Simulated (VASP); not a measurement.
A run of VASP 6.6.1:

POSCAR

```
PrBPt3
1.0
    4.1638870000      0.0636390000      1.3032780000
    0.2414400000      4.1378330000      0.0966340000
   -0.4765190000      0.1001480000      4.7593620000
Pt B Pr
3 1 1
Direct
    0.7838380000      0.9464240000      0.3413640000
    0.2317480000      0.0584800000      0.5497430000
    0.2638970000      0.5700960000      0.2541630000
    0.2312410000      0.0998810000      0.0409020000
    0.8469090000      0.5691760000      0.8469100000
```

The input INCAR.step1:

```
PREC     = Accurate       # precision mode
ENCUT    = 520            # plane-wave cutoff, eV
EDIFF    = 1E-7           # SCF threshold, eV
ISMEAR   = -1             # smearing method
SIGMA    = 0.1            # smearing width, eV
LREAL    = False          # projectors in reciprocal space
LASPH    = True           # aspherical terms in the spheres
NELM     = 60             # most SCF steps
ALGO     = Normal         # electronic algorithm
ISIF     = 2              # what is computed and relaxed
LWAVE    = False          # write WAVECAR
LCHARG   = True           # write CHGCAR
LMAXMIX  = 6              # l up to which the mixer works
GGA      = PE             # functional
NBANDS   = 31             # bands
```

KPOINTS.step1

```
Automatic mesh
0
Gamma
  4 4 4
  0.5 0 0
```

Contents of INCAR.step2:

```
PREC     = Accurate       # precision mode
ENCUT    = 520            # plane-wave cutoff, eV
EDIFF    = 1E-7           # SCF threshold, eV
ISMEAR   = -5             # smearing method
SIGMA    = 0.1            # smearing width, eV
LREAL    = False          # projectors in reciprocal space
LASPH    = True           # aspherical terms in the spheres
NELM     = 60             # most SCF steps
ALGO     = Normal         # electronic algorithm
ISIF     = 2              # what is computed and relaxed
LWAVE    = False          # write WAVECAR
LCHARG   = False          # write CHGCAR
LMAXMIX  = 6              # l up to which the mixer works
GGA      = PE             # functional
LORBIT   = 11             # projections on sites
NBANDS   = 31             # bands
NEDOS    = 1001           # points of the DOS
ICHARG   = 11             # starting density
```

KPOINTS.step2

```
regular mesh
0
Gamma
  6 6 6
```

Potentials or basis: VASP PAW PBE potentials, release 64 (Pt, B, Pr).

Run with:

```console
$ cat potpaw_PBE.64/Pt/POTCAR potpaw_PBE.64/B/POTCAR potpaw_PBE.64/Pr/POTCAR > POTCAR
$ cp INCAR.step1 INCAR
$ cp KPOINTS.step1 KPOINTS
$ mpirun -np 1 vasp_std > vasp.out
$ cp INCAR.step2 INCAR
$ cp KPOINTS.step2 KPOINTS
$ mpirun -np 1 vasp_std > vasp.out
```

Hardware: 1 thread of Intel(R) Xeon(R) 6975P-C (Granite Rapids) (shared host).

Estimate the wall time of this run.

It took 2.7 min on 1 thread of Intel(R) Xeon(R) 6975P-C (Granite Rapids), on a shared host, peak memory 0.41 GiB. Counts: k points 112.
